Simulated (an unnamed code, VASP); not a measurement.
# WS2 in VASP and in the unnamed code

INCAR

```
SYSTEM = WS2
  ALGO = Normal
  EDIFF = 1E-8
  ENCUT = 520
  GGA = PE
  ISIF = 2
  ISMEAR = -1
  LASPH = .True.
  LCHARG = .False.
  LEFG = .True.
  LREAL = .False.
  LWAVE = .False.
  NBANDS = 20
  NELM = 60
  PREC = Accurate
  SIGMA = 0.08
```

Contents of KPOINTS:

```
k-points
0
Gamma
  13 13 13
  0 0 0
```

Contents of POSCAR:

```
WS2
1.0
    1.6099690384      0.9295160577      6.2842102968
   -1.6099690384      0.9295160577      6.2842102968
    0.0000000000     -1.8590321154      6.2842102968
W S
1 2
Direct
    0.0000000000      0.0000000000      0.0000000000
    0.7503000000      0.7503000000      0.7503000000
    0.5810000000      0.5810000000      0.5810000000
```

Input for the unnamed code:

```yaml
crystal:
  lattice:
    - [1.6099690384, 0.9295160577, 6.2842102968]
    - [-1.6099690384, 0.9295160577, 6.2842102968]
    - [0.0, -1.8590321154, 6.2842102968]
  atoms:
    - { symbol: W, position: [0.0, 0.0, 0.0] }
    - { symbol: S, position: [0.7503, 0.7503, 0.7503] }
    - { symbol: S, position: [0.581, 0.581, 0.581] }
kpoints:
  mp_grid: { grid: [13, 13, 13] }
scf:
  occupations: { method: fermi_dirac, width: 0.08 }
hamiltonian:
  xc: pbe
  pseudopotentials: { kind: all_electron, datasets: crystal }
output:
  forces: true
  stress: true
  eigenvalues: true
  efg: { contact_densities: true }
```

Change from the starting cell: volume scaled by 1.06, crystal datasets.

Alike in both runs: task electric field gradients; functional PBE; k mesh 13 × 13 × 13; occupations fermi-dirac, width 0.08 eV; no spin polarisation.

```csv
,VASP,unnamed code
version,VASP 6.6.1,unnamed code
potentials or method,"VASP PAW PBE potentials, release 64 (W_sv, S), cutoff 520 eV","all-electron PAW with datasets made for the crystal, scalar-relativistic"
```

VASP gave:

* pressure (GPa): -4.5
* traceless stress, the component that is largest in VASP (GPa): -0.19
* rms of the force components (eV/Å): 0.416
* size of Vzz on the site where it differs most (V/Å²): 141.7

What did the unnamed code give for the same quantities?

Pressure (GPa): -4.4; traceless stress, the component that is largest in VASP (GPa): -0.20; rms of the force components (eV/Å): 0.415; size of Vzz on the site where it differs most (V/Å²): 157.7.

Atom by atom the forces differ by 0.002 eV/Å (rms over components). The unnamed code ran all-electron here, and VASP with PAW potentials.

Spin-orbit coupling is off throughout.

Time and hardware:

- unnamed code: 41 s of wall time on 1 thread of an Intel Xeon 6975P-C (Granite Rapids), started by `dft run input.yaml --threads 1 --pin off --max-ram 4096MiB --backend cpu --events-out ev --progress --plain --runs-dir out`.

Each time is that of a single run on a shared host, so it is rough. A time includes anything else that the run computed. The unnamed code was a development build. These times show the scale of the cost.
